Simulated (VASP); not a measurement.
# C (a cell with a defect) in VASP: further runs

Runs on C (a cell with a defect). Level: PBE+D3(BJ). Tasks: single point.

Everything below comes from runs of VASP 6.6.1. Logs are shortened: lines on timing, memory, paths and dates and some standing lists are left out, and cuts for length are marked.

## 1. The cell of the first run

The cell holds a defect, 63 atoms: a = 7.140 Å, b = 7.140 Å, c = 7.140 Å, α = 90.00°, β = 90.00°, γ = 90.00°.

## 2. Single point, PBE+D3(BJ)

INCAR reads:

```
SYSTEM = C
PREC     = Accurate       ! precision mode
ENCUT    = 520            ! plane-wave cutoff, eV
EDIFF    = 1E-6           ! SCF threshold, eV
ISMEAR   = -1             ! smearing method
SIGMA    = 0.05           ! smearing width, eV
LREAL    = Auto         
LASPH    = .True.         ! aspherical terms in the spheres
NELM     = 60             ! most SCF steps
ALGO     = Normal         ! electronic algorithm
ISIF     = 2              ! what is computed and relaxed
LWAVE    = .False.        ! write WAVECAR
LCHARG   = .False.        ! write CHGCAR
GGA      = PE             ! functional
IVDW     = 12             ! dispersion correction
NBANDS   = 163            ! bands
```

KPOINTS reads:

```
regular mesh
0
Gamma
  2 2 2
  0 0 0
```

POSCAR reads:

```
C
1.0
    7.1400000000      0.0000000000      0.0000000000
    0.0000000000      7.1400000000      0.0000000000
    0.0000000000      0.0000000000      7.1400000000
C
63
Direct
    0.5004803169      0.0004407352     -0.0004803169
    0.6252921078      0.1266837513      0.1233162487
    0.7596791065      0.2403208935      0.0096791065
    0.8733162487      0.3747078922      0.1233162487
    0.7505282714     -0.0010428622      0.2510428622
    0.8748494543      0.1251505457      0.3754088364
    0.0010428622     -0.0010428622      0.0005282714
    0.1254088364      0.1251505457      0.1248494543
    0.2504407352      0.2504803169     -0.0004803169
    0.3766837513      0.3752921078      0.1233162487
    0.4903208935      0.5096791065      0.0096791065
    0.6247078922      0.6233162487      0.1233162487
    0.7495196831      0.7495592648     -0.0004803169
    0.8748494543      0.8745911636      0.1248494543
    0.2501040080      0.0001040080      0.2498959920
    0.3751505457      0.1251505457      0.3745911636
    0.5004803169      0.2504803169      0.2495592648
    0.6250000000      0.3750000000      0.3750000000
    0.7495196831      0.4995196831      0.2495592648
    0.8748494543      0.6248494543      0.3745911636
    0.4994717286     -0.0010428622      0.4989571378
    0.6247078922      0.1266837513      0.6266837513
    0.7495196831      0.2504803169      0.5004407352
    0.8733162487      0.3752921078      0.6266837513
    0.7495196831      0.0004407352      0.7504803169
    0.8733162487      0.1266837513      0.8752921078
   -0.0004407352      0.4995196831     -0.0004803169
    0.1245911636      0.6248494543      0.1248494543
    0.2489571378      0.7510428622      0.0005282714
    0.3751505457      0.8754088364      0.1248494543
    0.0010428622      0.2494717286      0.2510428622
    0.1250000000      0.3750000000      0.3750000000
    0.2489571378      0.5005282714      0.2510428622
    0.3751505457      0.6248494543      0.3754088364
    0.4994717286      0.7510428622      0.2510428622
    0.6250000000      0.8750000000      0.3750000000
   -0.0001040080      0.0001040080      0.5001040080
    0.1245911636      0.1251505457      0.6251505457
    0.2489571378      0.2494717286      0.4989571378
    0.3766837513      0.3747078922      0.6266837513
    0.5004803169      0.4995196831      0.5004407352
    0.6252921078      0.6233162487      0.6266837513
    0.7505282714      0.7510428622      0.4989571378
    0.8748494543      0.8754088364      0.6251505457
    0.2489571378     -0.0010428622      0.7494717286
    0.3766837513      0.1266837513      0.8747078922
    0.4903208935      0.2403208935      0.7403208935
    0.7596791065      0.5096791065      0.7403208935
    0.8733162487      0.6233162487      0.8747078922
   -0.0001040080      0.7498959920      0.2498959920
    0.1250000000      0.8750000000      0.3750000000
    0.0010428622      0.5005282714      0.4989571378
    0.1254088364      0.6248494543      0.6251505457
    0.2501040080      0.7498959920      0.5001040080
    0.3751505457      0.8745911636      0.6251505457
   -0.0004407352      0.2504803169      0.7504803169
    0.1250000000      0.3750000000      0.8750000000
    0.2504407352      0.4995196831      0.7504803169
    0.3766837513      0.6233162487      0.8752921078
    0.5004803169      0.7495592648      0.7504803169
    0.6250000000      0.8750000000      0.8750000000
    0.0010428622      0.7510428622      0.7494717286
    0.1250000000      0.8750000000      0.8750000000
```

Potentials or basis: VASP PAW PBE potentials, release 64 (C).

Launch:

```console
> cat potpaw_PBE.64/C/POTCAR > POTCAR
> mpirun -np 1 vasp_std > vasp.out
```

OUTCAR:

```text
SYSTEM = C
   PREC = Accurate
   ENCUT = 520
   EDIFF = 1E-6
   ISMEAR = -1
   LREAL = Auto
   LASPH = .True.
   NELM = 60
   ISIF = 2
   GGA = PE
   IVDW = 12
 IVDW          = 12

 ion  position               nearest neighbor table
   1  0.500  0.000  1.000-  61 1.54  46 1.55   2 1.55  30 1.55
   2  0.625  0.127  0.123-   3 1.50   1 1.55  17 1.55   5 1.57
   3  0.760  0.240  0.010-   2 1.50   4 1.50  26 1.50
   4  0.873  0.375  0.123-   3 1.50  19 1.55  27 1.55  31 1.57
   5  0.751  0.999  0.251-  36 1.54   6 1.55  14 1.55   2 1.57
   6  0.875  0.125  0.375-  37 1.54  31 1.55   5 1.55  23 1.55
   7  0.001  0.999  0.001-  63 1.54  14 1.55   8 1.55  26 1.57
   8  0.125  0.125  0.125-  15 1.54   7 1.55  31 1.55   9 1.55
   9  0.250  0.250  1.000-  57 1.54  46 1.55  10 1.55   8 1.55
  10  0.377  0.375  0.123-  11 1.50   9 1.55  17 1.55  33 1.57
  11  0.490  0.510  0.010-  10 1.50  12 1.50  59 1.50
  12  0.625  0.623  0.123-  11 1.50  13 1.55  19 1.55  35 1.57
  13  0.750  0.750  1.000-  61 1.54  49 1.55  12 1.55  14 1.55
  14  0.875  0.875  0.125-  50 1.54   7 1.55   5 1.55  13 1.55
  15  0.250  0.000  0.250-   8 1.54  16 1.54  30 1.54  51 1.55
  16  0.375  0.125  0.375-  15 1.54  21 1.55  39 1.55  17 1.55
  17  0.500  0.250  0.250-  18 1.54  10 1.55   2 1.55  16 1.55
[... 32 lines left out ...]
  50  1.000  0.750  0.250-  14 1.54  20 1.54  28 1.54  51 1.55
  51  0.125  0.875  0.375-  15 1.55  37 1.55  50 1.55  54 1.55
  52  0.001  0.501  0.499-  32 1.54  20 1.55  53 1.55  24 1.57
  53  0.125  0.625  0.625-  54 1.54  52 1.55  62 1.55  58 1.55
  54  0.250  0.750  0.500-  34 1.54  53 1.54  55 1.54  51 1.55
  55  0.375  0.875  0.625-  54 1.54  45 1.55  21 1.55  60 1.55
  56  1.000  0.250  0.750-  57 1.54  26 1.55  24 1.55  38 1.55
  57  0.125  0.375  0.875-   9 1.54  27 1.54  56 1.54  58 1.54
  58  0.250  0.500  0.750-  57 1.54  40 1.55  59 1.55  53 1.55
  59  0.377  0.623  0.875-  11 1.50  58 1.55  60 1.55  29 1.57
  60  0.500  0.750  0.750-  61 1.54  59 1.55  42 1.55  55 1.55
  61  0.625  0.875  0.875-   1 1.54  13 1.54  25 1.54  60 1.54
  62  0.001  0.751  0.749-  63 1.54  53 1.55  44 1.55  49 1.57
  63  0.125  0.875  0.875-   7 1.54  29 1.54  45 1.54  62 1.54

  LATTYP: Found a simple cubic cell.
 ALAT       =     7.1400000000

  Lattice vectors:

 A1 = (   7.1400000000,   0.0000000000,   0.0000000000)
 A2 = (   0.0000000000,   7.1400000000,   0.0000000000)
 A3 = (   0.0000000000,   0.0000000000,   7.1400000000)

Analysis of symmetry for initial positions (statically):
=====================================================================
 Subroutine PRICEL returns:
 Original cell was already a primitive cell.

 Routine SETGRP: Setting up the symmetry group for a
 simple cubic supercell.

 Subroutine GETGRP returns: Found 24 space group operations
 (whereof  2 operations were pure point group operations)
 out of a pool of 48 trial point group operations.

The static configuration has the point symmetry C_1h.
 The point group associated with its full space group is T_d .

Analysis of symmetry for dynamics (positions and initial velocities):
=====================================================================
 Subroutine PRICEL returns:
 Original cell was already a primitive cell.

 Routine SETGRP: Setting up the symmetry group for a
 simple cubic supercell.

 Subroutine GETGRP returns: Found 24 space group operations
 (whereof  2 operations were pure point group operations)
 out of a pool of 48 trial point group operations.

The dynamic configuration has the point symmetry C_1h.
 The point group associated with its full space group is T_d .

 Subroutine INISYM returns: Found 24 space group operations
 (whereof  2 operations are pure point group operations),
 and found     1 'primitive' translations

----------------------------------------------------------------------------------------
[... 156 lines left out ...]
     0.000000000  0.070028011  0.000000000     0.000000000  0.500000000  0.000000000
[... 45 lines left out ...]
   TEBEG  =    0.0;   TEEND  =   0.0 temperature during run
   PSTRESS=    0.0 pullay stress
   NELECT =     252.0000    total number of electrons
   NUPDOWN=      -1.0000    fix difference up-down
   EMIN   =  10.00;   EMAX   =-10.00  energy-range for DOS
   EFERMI =   0.00;   METHOD = LEGACY
   ISMEAR =    -1;   SIGMA  =   0.05  broadening in eV -4-tet -1-fermi 0-gaus
   EFERMI_NEDOS =   21; number of points for ismear=-14 and -15
   IALGO  =     38    algorithm
   IMIX   =      4    mixing-type and parameters
     AMIX     =   0.40;   BMIX     =  1.00
     AMIX_MAG =   1.60;   BMIX_MAG =  1.00
  volume/ion in A,a.u.               =       5.78        38.99
  Fermi-wavevector in a.u.,A,eV,Ry     =   1.448250  2.736795 28.537232  2.097427
  Thomas-Fermi vector in A             =   2.566112
   LORBIT       =      0    0 simple, 1 ext, 2 COOP (PROOUT), +10 PAW based schemes
   GGA     = PE    functional components
   LHFCALC =     F    Hartree Fock is set to
   AEXX    =    0.0000 exact exchange contribution
   IVDW    =    12    specifies the selected vdW correction
   LEPSILON=     F    determine dielectric tensor
   LRPA    =     F    only Hartree local field effects (RPA)
 non-spin polarized calculation
  energy-cutoff  :      520.00
  volume of cell :      363.99
 maximum number of plane-waves:      9808
 NGX is ok and might be reduce to    54

 number of electron     251.9999990 magnetization

 Free energy of the ion-electron system (eV)
  ---------------------------------------------------
  ext. energy  EPLUGINS =         0.00000000
  ---------------------------------------------------
  free energy    TOTEN  =      -566.24920697 eV

  energy without entropy =     -566.18442361  energy(sigma->0) =     -566.21681529

 E-fermi :  10.9687     XC(G=0): -13.1477

 val. band max:       10.6752162622   @ k =   0.5000   0.0000   0.0000
 cond. band min:      11.0182409450   @ k =   0.5000   0.0000   0.0000
 fundamental gap:      0.3430246827
 Fermi energy:        10.9686979790

 k-point     1 :       0.0000    0.0000    0.0000
  band No.  band energies     occupation
      1     -11.9577      2.00000
      2      -9.7571      2.00000
      3      -9.7571      2.00000
      4      -9.7361      2.00000
      5      -9.7361      2.00000
      6      -9.7361      2.00000
[... 553 lines left out ...]
    137      15.4696      0.00000
    138      15.4696      0.00000
 [bands above 138 left out]

------------------------ aborting loop because EDIFF is reached ----------------------------------------

 Edisp (eV)  -11.96162

 E8    (eV) :    -3.4439

  FORCE on cell =-STRESS in cart. coord.  units (eV):
  Direction    XX          YY          ZZ          XY          YZ          ZX
  --------------------------------------------------------------------------------------
  -------------------------------------------------------------------------------------
  Total      -6.80374    -6.80374    -6.80374     0.00000    -0.00000     0.00000
  in kB     -29.94772   -29.94772   -29.94772     0.00000    -0.00000     0.00000
  external pressure =      -29.95 kB  Pullay stress =        0.00 kB

 VOLUME and BASIS-vectors are now :
 -----------------------------------------------------------------------------
  energy-cutoff  :      520.00
  volume of cell :      363.99
      direct lattice vectors                 reciprocal lattice vectors
     7.140000000  0.000000000  0.000000000     0.140056022  0.000000000  0.000000000
     0.000000000  7.140000000  0.000000000     0.000000000  0.140056022  0.000000000
     0.000000000  0.000000000  7.140000000     0.000000000  0.000000000  0.140056022

 POSITION                                       TOTAL-FORCE (eV/Angst)
 -----------------------------------------------------------------------------------
      3.57343      0.00315      7.13657         0.006654      0.002855     -0.006654
      4.46459      0.90452      0.88048        -0.004956     -0.007579      0.007579
      5.42411      1.71589      0.06911        -0.023354      0.023354     -0.023354
      6.23548      2.67541      0.88048         0.007579      0.004956      0.007579
      5.35877      7.13255      1.79245         0.002641      0.021547     -0.021547
      6.24643      0.89357      2.68042        -0.015060      0.015060     -0.000389
[... 55 lines left out ...]
      0.00745      5.36245      5.35123        -0.021547     -0.021547     -0.002641
      0.89250      6.24750      6.24750         0.000000     -0.000000      0.000000
 -----------------------------------------------------------------------------------
    total drift:                                0.000000      0.000000      0.000000

  FREE ENERGIE OF THE ION-ELECTRON SYSTEM (eV)
  ---------------------------------------------------
  free  energy   TOTEN  =      -578.2108270617 eV

  energy  without entropy=     -578.1460437079  energy(sigma->0) =     -578.17843538
```

It took 4.8 min on 1 thread of Intel Xeon 8481C, shared host; peak memory 0.49 GiB.

What came out:

* Free energy: -578.2108 eV
* Pressure: -3.0 GPa
* Largest force: 0.040 eV/Å
* Band gap on the k mesh: zero (bands 126 and 127 overlap by 0.25 eV)
* Dispersion energy per atom: -0.190 eV

Forces in eV/Å, atoms in the order of the input:
```
C    0.007  0.003 -0.007
C   -0.005 -0.008  0.008
C   -0.023  0.023 -0.023
C    0.008  0.005  0.008
C    0.003  0.022 -0.022
C   -0.015  0.015  0.000
C   -0.022  0.022  0.003
C    0.000  0.015 -0.015
C    0.003  0.007 -0.007
C   -0.008 -0.005  0.008
C    0.023 -0.023 -0.023
C    0.005  0.008  0.008
C   -0.007 -0.003 -0.007
C   -0.015  0.000 -0.015
C    0.008  0.008 -0.008
C    0.015  0.015  0.000
C    0.007  0.007 -0.003
C    0.000  0.000  0.000
C   -0.007 -0.007 -0.003
C   -0.015 -0.015  0.000
C   -0.003  0.022  0.022
C    0.005 -0.008 -0.008
C   -0.007  0.007  0.003
C    0.008 -0.005 -0.008
C   -0.007  0.003  0.007
C    0.008 -0.008 -0.005
C   -0.003 -0.007 -0.007
C    0.000 -0.015 -0.015
C    0.022 -0.022  0.003
C    0.015  0.000 -0.015
C   -0.022 -0.003 -0.022
C    0.000  0.000  0.000
C    0.022  0.003 -0.022
C    0.015 -0.015  0.000
C   -0.003 -0.022 -0.022
C    0.000  0.000  0.000
C   -0.008  0.008  0.008
C    0.000  0.015  0.015
C    0.022 -0.003  0.022
C   -0.008  0.005 -0.008
C    0.007 -0.007  0.003
C   -0.005  0.008 -0.008
C    0.003 -0.022  0.022
C   -0.015  0.000  0.015
C    0.022  0.022 -0.003
C   -0.008 -0.008  0.005
C    0.023  0.023  0.023
C   -0.023 -0.023  0.023
C    0.008  0.008  0.005
C   -0.008 -0.008 -0.008
C    0.000  0.000  0.000
C   -0.022  0.003  0.022
C    0.000 -0.015  0.015
C    0.008 -0.008  0.008
C    0.015  0.000  0.015
C   -0.003  0.007  0.007
C    0.000  0.000  0.000
C    0.003 -0.007  0.007
C   -0.008  0.008 -0.005
C    0.007 -0.003  0.007
C    0.000  0.000  0.000
C   -0.022 -0.022 -0.003
C    0.000  0.000  0.000
```

Caveat: the k points lie up to 0.44 Å⁻¹ apart.

## 3. Single point, PBE+D3(BJ)

INCAR reads:

```
PREC = Accurate
ENCUT = 520
EDIFF = 1E-7
ISMEAR = -1
SIGMA = 0.05
LREAL = Auto
LASPH = T
NELM = 80
ALGO = Normal
ISIF = 2
LWAVE = F
LCHARG = F
GGA = PE
IVDW = 12
NBANDS = 163
```

KPOINTS reads:

```
Automatic mesh
0
Gamma
  2 2 2
```

POSCAR reads:

```
C
1.0
    7.1400000000      0.0000000000      0.0000000000
    0.0000000000      7.1400000000      0.0000000000
    0.0000000000      0.0000000000      7.1400000000
C
63
Direct
    0.5004802521      0.0004407563     -0.0004802521
    0.6252921569      0.1266837535      0.1233162465
    0.7596791317      0.2403208683      0.0096791317
    0.8733162465      0.3747078431      0.1233162465
    0.7505282913     -0.0010428571      0.2510428571
    0.8748494398      0.1251505602      0.3754088235
    0.0010428571     -0.0010428571      0.0005282913
    0.1254088235      0.1251505602      0.1248494398
    0.2504407563      0.2504802521     -0.0004802521
    0.3766837535      0.3752921569      0.1233162465
    0.4903208683      0.5096791317      0.0096791317
    0.6247078431      0.6233162465      0.1233162465
    0.7495197479      0.7495592437     -0.0004802521
    0.8748494398      0.8745911765      0.1248494398
    0.2501040616      0.0001040616      0.2498959384
    0.3751505602      0.1251505602      0.3745911765
    0.5004802521      0.2504802521      0.2495592437
    0.6250000000      0.3750000000      0.3750000000
    0.7495197479      0.4995197479      0.2495592437
    0.8748494398      0.6248494398      0.3745911765
    0.4994717087     -0.0010428571      0.4989571429
    0.6247078431      0.1266837535      0.6266837535
    0.7495197479      0.2504802521      0.5004407563
    0.8733162465      0.3752921569      0.6266837535
    0.7495197479      0.0004407563      0.7504802521
    0.8733162465      0.1266837535      0.8752921569
   -0.0004407563      0.4995197479     -0.0004802521
    0.1245911765      0.6248494398      0.1248494398
    0.2489571429      0.7510428571      0.0005282913
    0.3751505602      0.8754088235      0.1248494398
    0.0010428571      0.2494717087      0.2510428571
    0.1250000000      0.3750000000      0.3750000000
    0.2489571429      0.5005282913      0.2510428571
    0.3751505602      0.6248494398      0.3754088235
    0.4994717087      0.7510428571      0.2510428571
    0.6250000000      0.8750000000      0.3750000000
   -0.0001040616      0.0001040616      0.5001040616
    0.1245911765      0.1251505602      0.6251505602
    0.2489571429      0.2494717087      0.4989571429
    0.3766837535      0.3747078431      0.6266837535
    0.5004802521      0.4995197479      0.5004407563
    0.6252921569      0.6233162465      0.6266837535
    0.7505282913      0.7510428571      0.4989571429
    0.8748494398      0.8754088235      0.6251505602
    0.2489571429     -0.0010428571      0.7494717087
    0.3766837535      0.1266837535      0.8747078431
    0.4903208683      0.2403208683      0.7403208683
    0.7596791317      0.5096791317      0.7403208683
    0.8733162465      0.6233162465      0.8747078431
   -0.0001040616      0.7498959384      0.2498959384
    0.1250000000      0.8750000000      0.3750000000
    0.0010428571      0.5005282913      0.4989571429
    0.1254088235      0.6248494398      0.6251505602
    0.2501040616      0.7498959384      0.5001040616
    0.3751505602      0.8745911765      0.6251505602
   -0.0004407563      0.2504802521      0.7504802521
    0.1250000000      0.3750000000      0.8750000000
    0.2504407563      0.4995197479      0.7504802521
    0.3766837535      0.6233162465      0.8752921569
    0.5004802521      0.7495592437      0.7504802521
    0.6250000000      0.8750000000      0.8750000000
    0.0010428571      0.7510428571      0.7494717087
    0.1250000000      0.8750000000      0.8750000000
```

Potentials or basis: VASP PAW PBE potentials, release 64 (C).

Launch:

```console
> cat potpaw_PBE.64/C/POTCAR > POTCAR
> mpirun -np 1 vasp_std > vasp.out
```

It took 4.6 min on 1 thread of Intel Xeon 8481C, shared host; peak memory 0.49 GiB.

Results (log left out):

```
Free energy                : -578.2108 eV
Pressure                   : -3.0 GPa
Largest force              : 0.040 eV/Å
Band gap on the k mesh     : zero (bands 126 and 127 overlap by 0.25 eV)
Dispersion energy per atom : -0.190 eV
```

Forces on the atoms (eV/Å):
```
C    0.007  0.003 -0.007
C   -0.005 -0.008  0.008
C   -0.023  0.023 -0.023
C    0.008  0.005  0.008
C    0.003  0.022 -0.022
C   -0.015  0.015  0.000
C   -0.022  0.022  0.003
C    0.000  0.015 -0.015
C    0.003  0.007 -0.007
C   -0.008 -0.005  0.008
C    0.023 -0.023 -0.023
C    0.005  0.008  0.008
C   -0.007 -0.003 -0.007
C   -0.015  0.000 -0.015
C    0.008  0.008 -0.008
C    0.015  0.015  0.000
C    0.007  0.007 -0.003
C    0.000  0.000  0.000
C   -0.007 -0.007 -0.003
C   -0.015 -0.015  0.000
C   -0.003  0.022  0.022
C    0.005 -0.008 -0.008
C   -0.007  0.007  0.003
C    0.008 -0.005 -0.008
C   -0.007  0.003  0.007
C    0.008 -0.008 -0.005
C   -0.003 -0.007 -0.007
C    0.000 -0.015 -0.015
C    0.022 -0.022  0.003
C    0.015  0.000 -0.015
C   -0.022 -0.003 -0.022
C    0.000  0.000  0.000
C    0.022  0.003 -0.022
C    0.015 -0.015  0.000
C   -0.003 -0.022 -0.022
C    0.000  0.000  0.000
C   -0.008  0.008  0.008
C    0.000  0.015  0.015
C    0.022 -0.003  0.022
C   -0.008  0.005 -0.008
C    0.007 -0.007  0.003
C   -0.005  0.008 -0.008
C    0.003 -0.022  0.022
C   -0.015  0.000  0.015
C    0.022  0.022 -0.003
C   -0.008 -0.008  0.005
C    0.023  0.023  0.023
C   -0.023 -0.023  0.023
C    0.008  0.008  0.005
C   -0.008 -0.008 -0.008
C    0.000  0.000  0.000
C   -0.022  0.003  0.022
C    0.000 -0.015  0.015
C    0.008 -0.008  0.008
C    0.015  0.000  0.015
C   -0.003  0.007  0.007
C    0.000  0.000  0.000
C    0.003 -0.007  0.007
C   -0.008  0.008 -0.005
C    0.007 -0.003  0.007
C    0.000  0.000  0.000
C   -0.022 -0.022 -0.003
C    0.000  0.000  0.000
```

Levels at points of the mesh, in eV from the Fermi level:
```
           k point  band 123  band 124  band 125  band 126  band 127  band 128
(0.00, 0.00, 0.00)     -2.11     -2.11     -2.11      0.30      0.30      0.30
(0.50, 0.00, 0.00)     -3.34     -3.34     -2.32     -0.29      0.05      0.05
(0.50, 0.50, 0.00)     -2.70     -2.40     -2.32     -0.45      0.15      0.15
(0.50, 0.50, 0.50)     -3.28     -3.26     -3.26      0.16      0.16      0.16
```

Caveat: the k points lie up to 0.44 Å⁻¹ apart.

The gap in the log of VASP goes by the Fermi energy; the results here count the filled bands.